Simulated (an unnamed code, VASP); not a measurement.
## Two plane-wave programs on HC12

```
CELL_PARAMETERS angstrom
4.88927 0.00000 0.00000
-2.44463 6.77393 0.00000
0.00000 0.00000 22.76841
ATOMIC_POSITIONS crystal
C 0.40208 0.30416 0.17568
C 0.40208 0.80416 0.17568
C 0.90208 0.30416 0.17568
C 0.90208 0.80416 0.17568
C 0.16304 0.32608 0.20598
C 0.16304 0.82608 0.20598
C 0.66304 0.32608 0.20598
C 0.66304 0.82608 0.20598
C 0.18464 0.36928 0.26663
C 0.18464 0.86928 0.26663
C 0.68464 0.36928 0.26663
C 0.68464 0.86928 0.26663
C 0.44616 0.39233 0.29605
C 0.44616 0.89233 0.29605
C 0.94616 0.39233 0.29605
C 0.94616 0.89233 0.29605
C 0.47156 0.44313 0.35911
C 0.47156 0.94313 0.35911
C 0.97156 0.44313 0.35911
C 0.97156 0.94313 0.35911
C 0.23270 0.46540 0.38511
C 0.23270 0.96540 0.38511
C 0.73270 0.46540 0.38511
C 0.73270 0.96540 0.38511
H 0.23270 0.91333 0.41893
H 0.23270 0.01748 0.41893
```

Alike in both runs: task single point; functional LDA; k mesh 6 × 4 × 1; occupations gaussian, width 0.05 eV; no spin polarisation.

|  | VASP | unnamed code |
| --- | --- | --- |
| version | VASP 6.6.1 | unnamed code |
| potentials or method | VASP PAW LDA potentials, release 64 (C, H) | scalar-relativistic, plane waves, PAW |
| plane-wave cutoff (eV) | 520 | 420 |
| valence electrons in the cell | 98 | 98 |

```csv
,VASP,unnamed code,unnamed code less VASP
gap on the k mesh at the Fermi level (eV),none,none,-
rms of the force components (eV/Å),4.340,4.289,-0.0509
```

The unnamed code warns that its potentials were made for another functional, while VASP's fit it. LDA's correlation is that of Perdew and Zunger in VASP and of Perdew and Wang (1992) in the unnamed code. Atom by atom the forces differ by 0.059 eV/Å (rms over components). A gap of «none» marks a metal or a gap that the smearing closes.

Time and hardware:

|  | VASP | unnamed code |
| --- | --- | --- |
| wall time | not given | 91 s |
| run on | 1 core | 2 threads |
| processor | Intel Xeon 6975P-C (Granite Rapids) | Arm Neoverse N1 |
| launch command | `mpirun -np 1 vasp_std > vasp.out` | `dft run input.yaml --threads 2 --pin off --max-ram 6144MiB --backend cpu --events-out ev --progress --plain --runs-dir out` |

Each time is that of a single run on a host shared with other jobs, which can slow it. A run may also have computed things that aren't shown. The unnamed code was a development build. These times show the scale of the cost.
